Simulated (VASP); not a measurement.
# NbC4 (P6/mmm) in VASP: single point with PBE

Aim: the single point of NbC4 with PBE.

All numbers are computed with VASP 6.6.1; they aren't measurements. Logs are shortened: lines on timing, memory, paths and dates and some standing lists are left out, and cuts for length are marked.

## Step 1: The cell of the first run

Symmetry: P6/mmm, No. 191, hexagonal system. Conventional cell: a = 3.128 Å, b = 3.128 Å, c = 8.062 Å, α = 90.00°, β = 90.00°, γ = 120.00°. Within 2.8 Å of Nb (site symmetry 6/mmm) lie 2 C at 2.10 Å. Within 1.7 Å of C (site symmetry 6mm) lie 2 C at 1.28 to 1.30 Å. C (site symmetry 6mm) has 1 C at 1.28 Å within 1.7 Å.

## Step 2: Single point, PBE

Contents of INCAR:

```
SYSTEM = NbC4
ALGO = Normal
EDIFF = 1E-6
ENCUT = 600
GGA = PE
GGA_COMPAT = .False.
ISIF = 2
ISMEAR = 0
LASPH = .True.
LCHARG = .False.
LREAL = .False.
LWAVE = .False.
NBANDS = 22
NELM = 120
PREC = Accurate
SIGMA = 0.1
```

Contents of KPOINTS:

```
k-points
0
Gamma
  12 12 6
  0 0 0
```

Contents of POSCAR:

```
NbC4
1.0
    3.1283864478      0.0000000000      0.0000000000
   -1.5641932239      2.7092621366      0.0000000000
    0.0000000000      0.0000000000      8.0617857482
Nb C
1 4
Direct
    0.0000000000      0.0000000000      0.5000000000
    0.0000000000      0.0000000000      0.0806866854
    0.0000000000      0.0000000000      0.9193133146
    0.0000000000      0.0000000000      0.2398406207
    0.0000000000      0.0000000000      0.7601593793
```

Potentials or basis: VASP PAW PBE potentials, release 64 (Nb_sv, C).

Run with:

```console
$ cat potpaw_PBE.64/Nb_sv/POTCAR potpaw_PBE.64/C/POTCAR > POTCAR
$ mpirun -np 1 vasp_std > vasp.out
```

OUTCAR:

```text
SYSTEM = NbC4
   EDIFF = 1E-6
   ENCUT = 600
   GGA = PE
   ISIF = 2
   ISMEAR = 0
   LASPH = .True.
   LREAL = .False.
   NELM = 120
   PREC = Accurate

 ion  position               nearest neighbor table
   1  0.000  0.000  0.500-   4 2.10   5 2.10
   2  0.000  0.000  0.081-   4 1.28   3 1.30
   3  0.000  0.000  0.919-   5 1.28   2 1.30
   4  0.000  0.000  0.240-   2 1.28   1 2.10
   5  0.000  0.000  0.760-   3 1.28   1 2.10

  LATTYP: Found a hexagonal cell.
 ALAT       =     3.1283864478
 C/A-ratio  =     2.5769788620

  Lattice vectors:

 A1 = (   3.1283864478,   0.0000000000,   0.0000000000)
 A2 = (  -1.5641932239,   2.7092621366,   0.0000000000)
 A3 = (   0.0000000000,   0.0000000000,   8.0617857482)

Analysis of symmetry for initial positions (statically):
=====================================================================
 Subroutine PRICEL returns:
 Original cell was already a primitive cell.

 Routine SETGRP: Setting up the symmetry group for a
 hexagonal supercell.

 Subroutine GETGRP returns: Found 24 space group operations
 (whereof 24 operations were pure point group operations)
 out of a pool of 24 trial point group operations.

The static configuration has the point symmetry D_6h.

Analysis of symmetry for dynamics (positions and initial velocities):
=====================================================================
 Subroutine PRICEL returns:
 Original cell was already a primitive cell.

 Routine SETGRP: Setting up the symmetry group for a
 hexagonal supercell.

 Subroutine GETGRP returns: Found 24 space group operations
 (whereof 24 operations were pure point group operations)
 out of a pool of 24 trial point group operations.

The dynamic configuration has the point symmetry D_6h.

 Subroutine INISYM returns: Found 24 space group operations
 (whereof 24 operations are pure point group operations),
 and found     1 'primitive' translations

----------------------------------------------------------------------------------------

                                     Primitive cell

  volume of cell :      68.3286

  direct lattice vectors                    reciprocal lattice vectors
     3.128386448  0.000000000  0.000000000     0.319653603  0.184552094  0.000000000
    -1.564193224  2.709262137  0.000000000     0.000000000  0.369104188  0.000000000
     0.000000000  0.000000000  8.061785748     0.000000000  0.000000000  0.124041997

  length of vectors
     3.128386448  3.128386448  8.061785748     0.369104188  0.369104188  0.124041997

  position of ions in fractional coordinates (direct lattice)
     0.000000000  0.000000000  0.500000000
     0.000000000  0.000000000  0.080686685
     0.000000000  0.000000000  0.919313315
     0.000000000  0.000000000  0.239840621
     0.000000000  0.000000000  0.760159379

  ion indices of the primitive-cell ions
   primitive index   ion index
                 1           1
                 2           2
                 3           3
                 4           4
                 5           5

----------------------------------------------------------------------------------------

 KPOINTS: k-points

Automatic generation of k-mesh.
 Grid dimensions read from file:
 generate k-points for:   12   12    6

 Generating k-lattice:

  Cartesian coordinates                     Fractional coordinates (reciprocal lattice)
     0.026637800  0.015379341  0.000000000     0.083333333  0.000000000  0.000000000
     0.000000000  0.030758682  0.000000000     0.000000000  0.083333333  0.000000000
     0.000000000  0.000000000  0.020673666     0.000000000  0.000000000  0.166666667

  Length of vectors
     0.030758682  0.030758682  0.020673666

  Shift w.r.t. Gamma in fractional coordinates (k-lattice)
     0.000000000  0.000000000  0.000000000

 Subroutine IBZKPT returns following result:
 ===========================================

 Found     76 irreducible k-points:

 Following reciprocal coordinates:
            Coordinates               Weight
  0.000000  0.000000  0.000000      1.000000
  0.083333  0.000000  0.000000      6.000000
  0.166667  0.000000  0.000000      6.000000
  0.250000  0.000000  0.000000      6.000000
  0.333333  0.000000  0.000000      6.000000
  0.416667  0.000000  0.000000      6.000000
[... 16 lines left out ...]
  0.250000  0.000000  0.166667     12.000000
  0.333333  0.000000  0.166667     12.000000
 [... further k-points ...]
   k-points           NKPTS =     76   k-points in BZ     NKDIM =     76   number of bands    NBANDS=     22
   number of dos      NEDOS =    301   number of ions     NIONS =      5
   total plane-waves  NPLWV =  50176
   dimension x,y,z NGX =    28 NGY =   28 NGZ =   64
   dimension x,y,z NGXF=    56 NGYF=   56 NGZF=  128
   ions per type =               1   4
   NGX,Y,Z   is equivalent  to a cutoff of  14.88, 14.88, 13.20 a.u.
   NGXF,Y,Z  is equivalent  to a cutoff of  29.76, 29.76, 26.40 a.u.
 SYSTEM =  NbC4
   PREC   = accura    normal or accurate (medium, high low for compatibility)
   ISTART =      0    job   : 0-new  1-cont  2-samecut
   ICHARG =      2    charge: 1-file 2-atom 10-const
   ISPIN  =      1    spin polarized calculation?
   LNONCOLLINEAR =      F non collinear calculations
   LSORBIT =      F    spin-orbit coupling
   LASPH  =      T    aspherical Exc in radial PAW
   ENCUT  =  600.0 eV  44.10 Ry    6.64 a.u.   6.25  6.25 16.10*2*pi/ulx,y,z
   NELM   =    120;   NELMIN=  2; NELMDL= -5     # of ELM steps
   EDIFF  = 0.1E-05   stopping-criterion for ELM
   LREAL  =      F    real-space projection
[... 7 lines left out ...]
   TEBEG  =    0.0;   TEEND  =   0.0 temperature during run
   PSTRESS=    0.0 pullay stress
   NELECT =      29.0000    total number of electrons
   NUPDOWN=      -1.0000    fix difference up-down
   EMIN   =  10.00;   EMAX   =-10.00  energy-range for DOS
   EFERMI =   0.00;   METHOD = LEGACY
   ISMEAR =     0;   SIGMA  =   0.10  broadening in eV -4-tet -1-fermi 0-gaus
   EFERMI_NEDOS =   21; number of points for ismear=-14 and -15
   IALGO  =     38    algorithm
   IMIX   =      4    mixing-type and parameters
     AMIX     =   0.40;   BMIX     =  1.00
     AMIX_MAG =   1.60;   BMIX_MAG =  1.00
  volume/ion in A,a.u.               =      13.67        92.22
  Fermi-wavevector in a.u.,A,eV,Ry     =   1.230287  2.324906 20.593877  1.513607
  Thomas-Fermi vector in A             =   2.365142
   LORBIT       =      0    0 simple, 1 ext, 2 COOP (PROOUT), +10 PAW based schemes
   GGA     = PE    functional components
   LHFCALC =     F    Hartree Fock is set to
   AEXX    =    0.0000 exact exchange contribution
   IVDW    =     0    specifies the selected vdW correction
   LEPSILON=     F    determine dielectric tensor
   LRPA    =     F    only Hartree local field effects (RPA)
 non-spin polarized calculation
 Gauss-broadening in eV      SIGMA  =   0.10
  energy-cutoff  :      600.00
  volume of cell :       68.33
 maximum number of plane-waves:      2313
 NGX is ok and might be reduce to    28

 number of electron      28.9999999 magnetization

 Free energy of the ion-electron system (eV)
  ---------------------------------------------------
  ext. energy  EPLUGINS =         0.00000000
  ---------------------------------------------------
  free energy    TOTEN  =       -40.44339070 eV

  energy without entropy =      -40.42758767  energy(sigma->0) =      -40.43548918

 E-fermi :   3.4853     XC(G=0): -10.0997

 val. band max:        3.4779277132   @ k =   0.3333   0.2500   0.5000
 cond. band min:       3.4897632318   @ k =   0.3333   0.2500   0.0000
 fundamental gap:      0.0118355186
 Fermi energy:         3.4853364570

 k-point     1 :       0.0000    0.0000    0.0000
  band No.  band energies     occupation
      1     -51.3434      2.00000
      2     -27.3592      2.00000
      3     -27.0975      2.00000
      4     -27.0975      2.00000
      5     -12.0646      2.00000
      6      -9.9395      2.00000
[... 14 lines left out ...]
     21      11.2397      0.00000
     22      11.3932      0.00000

 k-point     2 :       0.0833    0.0000    0.0000
  band No.  band energies     occupation
      1     -51.3388      2.00000
      2     -27.3537      2.00000
      3     -27.1361      2.00000
      4     -27.1065      2.00000
      5     -12.0115      2.00000
      6      -9.8939      2.00000
[... 14 lines left out ...]
     21      11.5691      0.00000
     22      11.7255      0.00000

 k-point     3 :       0.1667    0.0000    0.0000
  band No.  band energies     occupation
      1     -51.3261      2.00000
      2     -27.3388      2.00000
      3     -27.2407      2.00000
      4     -27.1310      2.00000
      5     -11.8617      2.00000
      6      -9.7656      2.00000
[... 14 lines left out ...]
     21      12.1437      0.00000
     22      12.4979      0.00000

 k-point     4 :       0.2500    0.0000    0.0000
  band No.  band energies     occupation
      1     -51.3086      2.00000
      2     -27.3811      2.00000
      3     -27.3182      2.00000
      4     -27.1642      2.00000
      5     -11.6439      2.00000
      6      -9.5802      2.00000
[... 14 lines left out ...]
     21      12.1002      0.00000
     22      12.2971      0.00000

 k-point     5 :       0.3333    0.0000    0.0000
  band No.  band energies     occupation
      1     -51.2911      2.00000
      2     -27.5190      2.00000
      3     -27.2977      2.00000
      4     -27.1973      2.00000
      5     -11.4076      2.00000
      6      -9.3814      2.00000
[... 417 lines left out ...]
 k-point    22 :       0.1667    0.0000    0.1667
  band No.  band energies     occupation
      1     -51.3261      2.00000
      2     -27.3388      2.00000
      3     -27.2406      2.00000
      4     -27.1310      2.00000
      5     -11.8561      2.00000
      6      -9.7898      2.00000
[... 14 lines left out ...]
     21      11.9254      0.00000
     22      12.4131      0.00000

 k-point    23 :       0.2500    0.0000    0.1667
  band No.  band energies     occupation
      1     -51.3086      2.00000
      2     -27.3811      2.00000
      3     -27.3182      2.00000
      4     -27.1642      2.00000
      5     -11.6386      2.00000
      6      -9.6026      2.00000
[... 14 lines left out ...]
     21      11.9252      0.00000
     22      12.0786      0.00000

 k-point    24 :       0.3333    0.0000    0.1667
  band No.  band energies     occupation
      1     -51.2911      2.00000
      2     -27.5190      2.00000
      3     -27.2977      2.00000
      4     -27.1973      2.00000
      5     -11.4027      2.00000
      6      -9.4020      2.00000
[... 14 lines left out ...]
     21      11.3409      0.00000
     22      11.8542      0.00000

 [... further k-points ...]
[... 5 lines left out ...]
  --------------------------------------------------------------------------------------
  -------------------------------------------------------------------------------------
  Total       -0.0961367     -0.0961367     -0.1237045      0.0000000      0.0000000      0.0000000
  in kB       -2.2542242     -2.2542242     -2.9006361      0.0000000      0.0000000      0.0000000
  external PRESSURE =      -2.4696948 kB  Pullay stress =       0.0000000 kB

 VOLUME and BASIS-vectors are now :
 -----------------------------------------------------------------------------
  energy-cutoff  :      600.00
  volume of cell :       68.33
      direct lattice vectors                 reciprocal lattice vectors
     3.128386448  0.000000000  0.000000000     0.319653603  0.184552094  0.000000000
    -1.564193224  2.709262137  0.000000000     0.000000000  0.369104188  0.000000000
     0.000000000  0.000000000  8.061785748     0.000000000  0.000000000  0.124041997

 POSITION                                       TOTAL-FORCE (eV/Angst)
 -----------------------------------------------------------------------------------
      0.00000      0.00000      4.03089        -0.000000     -0.000000      0.000000
      0.00000      0.00000      0.65048        -0.000000      0.000000     -0.052960
      0.00000      0.00000      7.41131        -0.000000     -0.000000      0.052960
      0.00000      0.00000      1.93354         0.000000     -0.000000      0.052994
      0.00000      0.00000      6.12824         0.000000      0.000000     -0.052994
 -----------------------------------------------------------------------------------
    total drift:                               -0.000000      0.000000      0.000000

  FREE ENERGIE OF THE ION-ELECTRON SYSTEM (eV)
  ---------------------------------------------------
  free  energy   TOTEN  =       -40.4433906997 eV

  energy  without entropy=      -40.4275876700  energy(sigma->0) =      -40.43548918
```

Run time: 4.9 min. Hardware: 1 thread of Intel Xeon 8259CL, shared host; peak memory 0.26 GiB.

What came out:

```yaml
Free_energy: -40.4434 eV
Pressure: -0.2 GPa
Largest_force: 0.053 eV/Å
Band_gap_on_the_k_mesh: zero (an odd number of electrons rules out a gap without spin polarisation)
```

Forces in eV/Å, atoms in the order of the input:
```
Nb   0.000  0.000  0.000
C    0.000  0.000 -0.053
C    0.000  0.000  0.053
C    0.000  0.000  0.053
C    0.000  0.000 -0.053
```

Levels at points of the mesh, in eV from the Fermi level:
```csv
k point,band 11,band 12,band 13,band 14,band 15,band 16,band 17,band 18,band 19,band 20
"(0.00, 0.00, 0.00)",-2.03,-2.03,0.13,0.13,0.64,0.64,3.33,3.33,4.78,4.78
"(0.50, 0.00, 0.00)",-2.71,-2.56,-2.05,-0.63,0.42,0.59,2.77,4.00,4.05,4.95
"(0.00, 0.00, 0.50)",-2.10,-2.10,0.64,0.64,0.69,0.69,2.00,2.00,6.19,6.19
"(0.50, 0.00, 0.50)",-2.80,-2.27,-2.05,-1.56,-0.02,1.28,3.07,3.88,4.05,5.70
```

Caveat: an odd number of electrons without spin polarisation forces a metal; a magnetic or distorted state may lie lower.
